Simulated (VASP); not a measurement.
Set up this calculation in VASP 6.6.1, as the native input.

| Quantity | Value |
| --- | --- |
| Task | single point |
| Functional | LDA |
| Potentials or basis | VASP PAW LDA potentials, release 64 (S, Mo_sv) |
| Cutoff | 400 eV |
| k mesh | 12 × 12 × 1 |
| Occupations | gaussian, width 0.02 eV |
| Spin | no spin polarisation |
| Dipole correction | yes |
| Further INCAR settings | ALGO = Normal; EDIFF = 1e-06; NBANDS = 20; NELMDL = -8 |

The structure of MoS2 lies in POSCAR:

```
MoS2
1.0
    3.1200802190      0.0000000000      0.0000000000
    1.5600401100      2.7020687310      0.0000000000
    0.0000000000      0.0000000000     26.2112098540
S Mo
2 1
Direct
    0.6666666667      0.6666666667      0.4407580775
    0.6666666667      0.6666666667      0.5592419225
    0.3333333333      0.3333333333      0.5000000000
```

The input as run:

INCAR

```
PREC = Accurate
ENCUT = 400
EDIFF = 1E-6
ISMEAR = 0
SIGMA = 0.02
LREAL = F
LASPH = T
NELM = 120
ALGO = Normal
ISIF = 2
LWAVE = F
LCHARG = F
LDIPOL = T
IDIPOL = 3
DIPOL = 0.5 0.5 0.500
NBANDS = 20
GGA_COMPAT = F
NELMDL = -8
```

KPOINTS

```
Automatic mesh
0
Gamma
  12 12 1
```

Potentials or basis: VASP PAW LDA potentials, release 64 (S, Mo_sv).

Run with:

```bash
$ cat potpaw_LDA.64/S/POTCAR potpaw_LDA.64/Mo_sv/POTCAR > POTCAR
$ mpirun -np 1 vasp_std > vasp.out
```

Results of the run:

- Largest force: 0.017 eV/Å
- Band gap on the k mesh: 1.87 eV

Wall time 54 s on 1 thread of Intel Xeon 8481C (shared host), peak memory 0.23 GiB.
